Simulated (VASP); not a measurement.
Set up this calculation in VASP 6.6.1, as the native input.

```yaml
Task: single point
Functional: PBEsol
Potentials_or_basis: VASP PAW PBE potentials, release 64 (Al, Ga_d, N)
Cutoff: 520 eV
k_mesh: 6 × 6 × 6
Occupations: gaussian, width 0.05 eV
Spin: no spin polarisation
Dipole_correction: no
Further_INCAR_settings: ALGO = Normal; EDIFF = 1e-07; NBANDS = 41
```

The structure of AlGa3N4 lies in POSCAR:

```
AlGa3N4
1.0
    4.4716853600      0.0000000000      0.0000000000
    0.0000000000      4.4716853600      0.0000000000
    0.0000000000      0.0000000000      4.4716853600
Al Ga N
1 3 4
Direct
    0.0000000000      0.0000000000      0.0000000000
    0.5000000000      0.5000000000      0.0083860999
    0.5000000000      0.0000000000      0.5000000000
    0.0000000000      0.5000000000      0.5000000000
    0.7557144200      0.7557144200      0.2442855800
    0.7557144200      0.2442855800      0.7557144200
    0.2442855800      0.7557144200      0.7557144200
    0.2442855800      0.2442855800      0.2442855800
```

This cell differs from its parent crystal: atom 2 (Ga) moved +0.037 Å along Cartesian [0 0 1].

These files were run (other wordings do the same):

INCAR

```
SYSTEM = AlGa3N4
PREC = Accurate
ENCUT = 520
EDIFF = 1E-7
ISMEAR = 0
SIGMA = 0.05
LREAL = .False.
LASPH = .True.
NELM = 80
ALGO = Normal
ISIF = 2
LWAVE = .False.
LCHARG = .False.
GGA = PS
NBANDS = 41
```

KPOINTS

```
Automatic mesh
0
Gamma
  6 6 6
  0 0 0
```

Potentials or basis: VASP PAW PBE potentials, release 64 (Al, Ga_d, N).

Command:

```sh
$ cat potpaw_PBE.64/Al/POTCAR potpaw_PBE.64/Ga_d/POTCAR potpaw_PBE.64/N/POTCAR > POTCAR
$ mpirun -np 1 vasp_std > vasp.out
```

Results of the run:

| Quantity | Value |
| --- | --- |
| Pressure | -0.6 GPa |
| Largest force | 0.636 eV/Å |
| Band gap on the k mesh | 2.27 eV |

Caveat: the cell differs from its parent crystal (atom 2 (Ga) moved +0.037 Å along Cartesian [0 0 1]); the PAW data sets were made with another functional, which shifts forces and pressure a little.

Run time: 3.1 min on 1 thread of Intel(R) Xeon(R) Processor (Emerald Rapids), on a shared host, peak memory 0.3 GiB.
